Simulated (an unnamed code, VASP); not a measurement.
# One calculation of TiCo, two programs

```
CELL_PARAMETERS angstrom
2.98611 0.00000 0.00000
0.00000 2.98611 0.00000
0.00000 0.00000 2.98611
ATOMIC_POSITIONS crystal
Co 0.50000 0.50000 0.50000
Ti 0.00000 0.00000 0.00000
```

Alike in both runs: functional r2SCAN0; k mesh 5 × 5 × 5; occupations fermi-dirac, width 0.05 eV; collinear spin.

|  | VASP | unnamed code |
| --- | --- | --- |
| version | VASP 6.6.1 | unnamed code |
| potentials or method | VASP PAW PBE potentials, release 64 (Co, Ti_sv) | unnamed-code PAW |
| plane-wave cutoff (eV) | 520 | 500 |
| valence electrons in the cell | 21 | 29 |
| task | single point | projected density of states |

VASP gave:

- gap on the k mesh at the Fermi level (eV): none
- pressure (GPa): 6.7
- net moment per atom (μB): 0.50
- size of the moment on the site where the two differ most (μB): 0.55

Question: What did the unnamed code give for the same quantities?

Answer: gap on the k mesh at the Fermi level (eV): none; pressure (GPa): 6.6; net moment per atom (μB): 0.50; size of the moment on the site where the two differ most (μB): 0.50.

VASP's potentials were made for PBE, not for r2SCAN0. Site moments also hang on the region over which each program counts them. A gap of «none» marks a metal or a gap that the smearing closes. With one functional, cell and mesh, what is left measures potentials, basis and numerics. VASP's potentials hold 21 valence electrons a cell and the unnamed code's 29, so a difference there can come from the potentials and not from the codes.

The k mesh is coarse, so the values compare programs but aren't converged. Noted on the unnamed code's run: the magnetic or orbital state may not be the lowest.

Cost of the runs:

- unnamed code: 46 s of wall time on 2 threads of an Arm Neoverse V2, started by `dft run input.yaml --threads 2 --pin off --max-ram 5632MiB --backend cpu --events-out ev --progress --plain --runs-dir out`.

Each time is that of a single run on a host shared with other jobs, which can slow it. A run may also have computed things that aren't shown. The unnamed code was a development build. These times show the scale of the cost.
